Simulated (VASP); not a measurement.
# Si3Ge (R3m) in VASP: relaxation of cell and atoms with r2SCAN

Aim: the relaxation of cell and atoms of Si3Ge with r2SCAN.

All numbers are computed with VASP 6.6.1; they aren't measurements. Logs are shortened: lines on timing, memory, paths and dates and some standing lists are left out, and cuts for length are marked.

### 1 The cell of the first run

It takes space group R3m (No. 160, trigonal). Conventional cell: a = 3.913 Å, b = 3.913 Å, c = 19.160 Å, α = 90.00°, β = 90.00°, γ = 120.00°. Within 3.2 Å of Si (site symmetry 3m) lie 3 Si at 2.39 Å and 1 Ge at 2.43 Å. Si (site symmetry 3m) has 1 Si at 2.36 Å and 3 Ge at 2.41 Å within 3.1 Å. Within 3.1 Å of Si (site symmetry 3m) lie 4 Si at 2.36 to 2.39 Å. Ge (site symmetry 3m) has 4 Si at 2.41 to 2.43 Å within 3.2 Å.

### 2 Relaxation of cell and atoms, r2SCAN

Contents of POSCAR:

```
Si3Ge
1.0
    1.9564933497      1.1295819621      6.3865322291
   -1.9564933497      1.1295819621      6.3865322291
    0.0000000000     -2.2591639242      6.3865322291
Si Ge
3 1
Direct
    1.0016055265      0.0016055265      0.0016055265
    0.4984313415      0.4984313415      0.4984313415
    0.3750055377      0.3750055377      0.3750055377
    0.8749575943      0.8749575943      0.8749575943
```

Contents of INCAR.step1:

```
SYSTEM = Si3Ge
ALGO = Normal
EDIFF = 1E-4
ENCUT = 600
GGA = PE
ISMEAR = -1
LASPH = .True.
LCHARG = .False.
LREAL = .False.
LWAVE = .True.
NELM = 100
PREC = Accurate
SIGMA = 0.02
```

Contents of INCAR.step2:

```
SYSTEM = Si3Ge
ALGO = Normal
EDIFF = 1E-6
EDIFFG = -0.005
ENCUT = 600
IBRION = 2
ISIF = 3
ISMEAR = -1
ISTART = 1
LASPH = .True.
LCHARG = .False.
LMIXTAU = .True.
LREAL = .False.
LWAVE = .False.
METAGGA = R2SCAN
NELM = 100
NSW = 80
PREC = Accurate
SIGMA = 0.02
```

Contents of KPOINTS:

```
k-points
0
Gamma
  8 8 8
  0 0 0
```

Potentials or basis: VASP PAW PBE potentials, release 64 (Si, Ge_d).

Run with:

```
$ cat potpaw_PBE.64/Si/POTCAR potpaw_PBE.64/Ge_d/POTCAR > POTCAR
$ cp INCAR.step1 INCAR
$ mpirun -np 1 vasp_std > vasp.out
$ cp INCAR.step2 INCAR
$ mpirun -np 1 vasp_std > vasp.out
```

OUTCAR:

```text
SYSTEM = Si3Ge
   EDIFF = 1E-6
   EDIFFG = -0.005
   ENCUT = 600
   IBRION = 2
   ISIF = 3
   ISMEAR = -1
   ISTART = 1
   LASPH = .True.
   LREAL = .False.
   METAGGA = R2SCAN
   NELM = 100
   NSW = 80
   PREC = Accurate

 ion  position               nearest neighbor table
   1  0.002  0.002  0.002-   3 2.39   3 2.39   3 2.39   4 2.43
   2  0.498  0.498  0.498-   3 2.36   4 2.41   4 2.41   4 2.41
   3  0.375  0.375  0.375-   2 2.36   1 2.39   1 2.39   1 2.39
   4  0.875  0.875  0.875-   2 2.41   2 2.41   2 2.41   1 2.43

  LATTYP: Found a trigonal (rhomboedric) cell.
 ALAT       =     6.7743350633
 COS(alpha) =     0.8331779702

  Lattice vectors:

 A1 = (   1.9564933497,   1.1295819621,   6.3865322291)
 A2 = (  -1.9564933497,   1.1295819621,   6.3865322291)
 A3 = (   0.0000000000,  -2.2591639242,   6.3865322291)

Analysis of symmetry for initial positions (statically):
=====================================================================
 Subroutine PRICEL returns:
 Original cell was already a primitive cell.

 Routine SETGRP: Setting up the symmetry group for a
 trigonal (rhombohedral) supercell.

 Subroutine GETGRP returns: Found  6 space group operations
 (whereof  6 operations were pure point group operations)
 out of a pool of 12 trial point group operations.

The static configuration has the point symmetry C_3v.

Analysis of symmetry for dynamics (positions and initial velocities):
=====================================================================
 Subroutine PRICEL returns:
 Original cell was already a primitive cell.

 Routine SETGRP: Setting up the symmetry group for a
 trigonal (rhombohedral) supercell.

 Subroutine GETGRP returns: Found  6 space group operations
 (whereof  6 operations were pure point group operations)
 out of a pool of 12 trial point group operations.

The dynamic configuration has the point symmetry C_3v.

 Subroutine INISYM returns: Found  6 space group operations
 (whereof  6 operations are pure point group operations),
 and found     1 'primitive' translations

----------------------------------------------------------------------------------------

                                     Primitive cell

  volume of cell :      84.6862

  direct lattice vectors                    reciprocal lattice vectors
     1.956493350  1.129581962  6.386532229     0.255559264  0.147547210  0.052193165
    -1.956493350  1.129581962  6.386532229    -0.255559264  0.147547210  0.052193165
     0.000000000 -2.259163924  6.386532229     0.000000000 -0.295094419  0.052193165

  length of vectors
     6.774335063  6.774335063  6.774335063     0.299674562  0.299674562  0.299674562

  position of ions in fractional coordinates (direct lattice)
     0.001605527  0.001605527  0.001605527
     0.498431342  0.498431342  0.498431342
     0.375005538  0.375005538  0.375005538
     0.874957594  0.874957594  0.874957594

  ion indices of the primitive-cell ions
   primitive index   ion index
                 1           1
                 2           2
                 3           3
                 4           4

----------------------------------------------------------------------------------------

 KPOINTS: k-points

Automatic generation of k-mesh.
 Grid dimensions read from file:
 generate k-points for:    8    8    8

 Generating k-lattice:

  Cartesian coordinates                     Fractional coordinates (reciprocal lattice)
     0.031944908  0.018443401  0.006524146     0.125000000 -0.000000000  0.000000000
    -0.031944908  0.018443401  0.006524146    -0.000000000  0.125000000  0.000000000
     0.000000000 -0.036886802  0.006524146     0.000000000  0.000000000  0.125000000

  Length of vectors
     0.037459320  0.037459320  0.037459320

  Shift w.r.t. Gamma in fractional coordinates (k-lattice)
     0.000000000  0.000000000  0.000000000

 Subroutine IBZKPT returns following result:
 ===========================================

 Found     65 irreducible k-points:

 Following reciprocal coordinates:
            Coordinates               Weight
  0.000000  0.000000  0.000000      1.000000
  0.125000  0.000000  0.000000      6.000000
  0.250000  0.000000  0.000000      6.000000
  0.375000  0.000000  0.000000      6.000000
  0.500000  0.000000  0.000000      3.000000
  0.125000  0.125000  0.000000      6.000000
[... 16 lines left out ...]
  0.250000  0.125000  0.125000      6.000000
  0.375000  0.125000  0.125000      6.000000
 [... further k-points ...]
   k-points           NKPTS =     65   k-points in BZ     NKDIM =     65   number of bands    NBANDS=     17
   number of dos      NEDOS =    301   number of ions     NIONS =      4
   total plane-waves  NPLWV = 157464
   dimension x,y,z NGX =    54 NGY =   54 NGZ =   54
   dimension x,y,z NGXF=   108 NGYF=  108 NGZF=  108
   ions per type =               3   1
   NGX,Y,Z   is equivalent  to a cutoff of  13.25, 13.25, 13.25 a.u.
   NGXF,Y,Z  is equivalent  to a cutoff of  26.50, 26.50, 26.50 a.u.
 SYSTEM =  Si3Ge
   PREC   = accura    normal or accurate (medium, high low for compatibility)
   ISTART =      1    job   : 0-new  1-cont  2-samecut
   ICHARG =      0    charge: 1-file 2-atom 10-const
   ISPIN  =      1    spin polarized calculation?
   LNONCOLLINEAR =      F non collinear calculations
   LSORBIT =      F    spin-orbit coupling
   LASPH  =      T    aspherical Exc in radial PAW
   ENCUT  =  600.0 eV  44.10 Ry    6.64 a.u.  13.53 13.53 13.53*2*pi/ulx,y,z
   NELM   =    100;   NELMIN=  2; NELMDL=  0     # of ELM steps
   EDIFF  = 0.1E-05   stopping-criterion for ELM
   LREAL  =      F    real-space projection
   EDIFFG = -.5E-02   stopping-criterion for IOM
   NSW    =     80    number of steps for IOM
   IBRION =      2    ionic relax: 0-MD 1-quasi-New 2-CG
   NFREE  =      1    steps in history (QN), initial steepest desc. (CG)
   ISIF   =      3    stress and relaxation
   ISYM   =      2    0-nonsym 1-usesym 2-fastsym
   POTIM  = 0.5000    time-step for ionic-motion
   TEBEG  =    0.0;   TEEND  =   0.0 temperature during run
   PSTRESS=    0.0 pullay stress
   NELECT =      26.0000    total number of electrons
   NUPDOWN=      -1.0000    fix difference up-down
   EMIN   =  10.00;   EMAX   =-10.00  energy-range for DOS
   EFERMI =   0.00;   METHOD = LEGACY
   ISMEAR =    -1;   SIGMA  =   0.02  broadening in eV -4-tet -1-fermi 0-gaus
   EFERMI_NEDOS =   21; number of points for ismear=-14 and -15
   IALGO  =     38    algorithm
   IMIX   =      4    mixing-type and parameters
     AMIX     =   0.40;   BMIX     =  1.00
     AMIX_MAG =   1.60;   BMIX_MAG =  1.00
  volume/ion in A,a.u.               =      21.17       142.87
  Fermi-wavevector in a.u.,A,eV,Ry     =   1.104405  2.087023 16.595174  1.219711
  Thomas-Fermi vector in A             =   2.240878
   LORBIT       =      0    0 simple, 1 ext, 2 COOP (PROOUT), +10 PAW based schemes
   METAGGA = R2SCAN    functional components
   LHFCALC =     F    Hartree Fock is set to
   AEXX    =    0.0000 exact exchange contribution
   IVDW    =     0    specifies the selected vdW correction
   LEPSILON=     F    determine dielectric tensor
   LRPA    =     F    only Hartree local field effects (RPA)
 conjugate gradient relaxation of ions
 non-spin polarized calculation
  energy-cutoff  :      600.00
  volume of cell :       84.69
 maximum number of plane-waves:      2848
   NGX = 27   NGY = 27   NGZ = 27

--------------------------------------- Ionic step        1  -------------------------------------------

 number of electron      26.0000004 magnetization

 Free energy of the ion-electron system (eV)
  ---------------------------------------------------
  ext. energy  EPLUGINS =         0.00000000
  ---------------------------------------------------
  free energy    TOTEN  =       -40.14391441 eV

  energy without entropy =      -40.14391441  energy(sigma->0) =      -40.14391441

------------------------ aborting loop because EDIFF is reached ----------------------------------------

  FORCE on cell =-STRESS in cart. coord.  units (eV):
  Direction    XX          YY          ZZ          XY          YZ          ZX
  --------------------------------------------------------------------------------------
  -------------------------------------------------------------------------------------
  Total       -1.0415726     -1.0415726     -1.0378703      0.0000000      0.0000000      0.0000000
  in kB      -19.7055088    -19.7055088    -19.6354639      0.0000000      0.0000000      0.0000000
  external PRESSURE =     -19.6821605 kB  Pullay stress =       0.0000000 kB
[... 175 lines left out ...]
  energy  without entropy=      -40.1561641505  energy(sigma->0) =      -40.15616415

--------------------------------------- Ionic step        6  -------------------------------------------

 number of electron      26.0000002 magnetization

 Free energy of the ion-electron system (eV)
  ---------------------------------------------------
  ext. energy  EPLUGINS =         0.00000000
  ---------------------------------------------------
  free energy    TOTEN  =       -40.15617471 eV

  energy without entropy =      -40.15617471  energy(sigma->0) =      -40.15617471

 E-fermi :   5.8750     XC(G=0): -10.1170

 val. band max:        5.4926736630   @ k =   0.0000   0.0000   0.0000
 cond. band min:       6.2615741465   @ k =  -0.3750  -0.3750   0.2500
 fundamental gap:      0.7689004834
 Fermi energy:         5.8749890529

 k-point     1 :       0.0000    0.0000    0.0000
  band No.  band energies     occupation
      1     -19.3841      2.00000
      2     -19.3800      2.00000
      3     -19.3800      2.00000
      4     -19.3479      2.00000
      5     -19.3479      2.00000
      6      -7.2740      2.00000
[... 9 lines left out ...]
     16       8.1670      0.00000
     17       8.2408      0.00000
[... 443 lines left out ...]
      1     -19.3840      2.00000
      2     -19.3786      2.00000
      3     -19.3763      2.00000
      4     -19.3494      2.00000
      5     -19.3464      2.00000
      6      -6.3909      2.00000
[... 9 lines left out ...]
     16       9.4244      0.00000
     17      10.7227      0.00000

 [... further k-points ...]

------------------------ aborting loop because EDIFF is reached ----------------------------------------

  FORCE on cell =-STRESS in cart. coord.  units (eV):
  Direction    XX          YY          ZZ          XY          YZ          ZX
  --------------------------------------------------------------------------------------
  -------------------------------------------------------------------------------------
  Total       -0.0106216     -0.0106216     -0.0155735      0.0000000     -0.0000000      0.0000000
  in kB       -0.2055149     -0.2055149     -0.3013282      0.0000000     -0.0000000      0.0000000
  external PRESSURE =      -0.2374527 kB  Pullay stress =       0.0000000 kB
[... 19 lines left out ...]
  FREE ENERGIE OF THE ION-ELECTRON SYSTEM (eV)
  ---------------------------------------------------
  free  energy   TOTEN  =       -40.1561747141 eV

  energy  without entropy=      -40.1561747140  energy(sigma->0) =      -40.15617471

 reached required accuracy - stopping structural energy minimisation
```

It took 38 min on 1 thread of Intel Xeon 6975P-C (Granite Rapids), shared host; peak memory 0.49 GiB.

Results:

```
Free energy                           : -40.1562 eV
Relaxed volume                        : 20.70 Å³/atom
Relaxed cell                          : a = 6.723 Å, b = 6.723 Å, c = 6.723 Å, α = 33.58°, β = 33.58°, γ = 33.58°
Space group after relaxing (to 0.1 Å) : R3m (No. 160)
Energy gained by relaxing             : 3.1 meV/atom
Ionic steps                           : 6
Pressure after relaxing               : 0.0 GPa
Largest force after relaxing          : 0.004 eV/Å
Band gap on the k mesh                : 0.77 eV (least direct gap 1.45 eV)
```

Forces in eV/Å, atoms in the order of the input:
```
Si   0.000  0.000  0.000
Si   0.000  0.000 -0.001
Si   0.000  0.000  0.004
Ge   0.000  0.000 -0.003
```

The path:
```csv
step,energy change (eV),largest force (eV/Å),pressure (GPa),volume (Å³)
1,0.0000,0.0618,-1.97,84.69
2,-0.0068,0.0244,1.43,81.54
3,-0.0122,0.0396,0.02,82.77
4,-0.0122,0.0400,-0.08,82.81
5,-0.0122,0.0135,-0.03,82.81
6,-0.0123,0.0044,-0.02,82.80
```

Final structure:
```cif
data_structure
_symmetry_space_group_name_H-M 'P 1'
_symmetry_Int_Tables_number 1
_cell_length_a 6.7234
_cell_length_b 6.7234
_cell_length_c 6.7234
_cell_angle_alpha 33.577
_cell_angle_beta 33.577
_cell_angle_gamma 33.577
_cell_volume 82.80
loop_
_atom_site_label
_atom_site_type_symbol
_atom_site_fract_x
_atom_site_fract_y
_atom_site_fract_z
_atom_site_occupancy
Si1 Si 0.00139 0.00139 0.00139 1
Si2 Si 0.49865 0.49865 0.49865 1
Si3 Si 0.37499 0.37499 0.37499 1
Ge1 Ge 0.87496 0.87496 0.87496 1
```

Levels at points of the mesh, in eV from the valence-band top:
| k point | band 10 | band 11 | band 12 | band 13 | band 14 | band 15 | band 16 | band 17 |
| --- | --- | --- | --- | --- | --- | --- | --- | --- |
| (0.00, 0.00, 0.00) | -1.39 | -0.03 | 0.00 | 0.00 | 1.45 | 2.67 | 2.67 | 2.75 |
| (0.50, 0.00, 0.00) | -3.79 | -3.71 | -2.51 | -2.31 | 1.53 | 1.95 | 4.68 | 4.97 |
| (0.50, 0.50, 0.00) | -3.10 | -3.09 | -1.35 | -1.35 | 0.80 | 0.97 | 1.59 | 3.66 |
| (0.50, 0.50, 0.50) | -1.04 | -1.04 | -0.70 | -0.70 | 1.98 | 2.04 | 3.53 | 3.53 |

Caveat: the PAW data sets were made with another functional, which shifts forces and pressure a little.
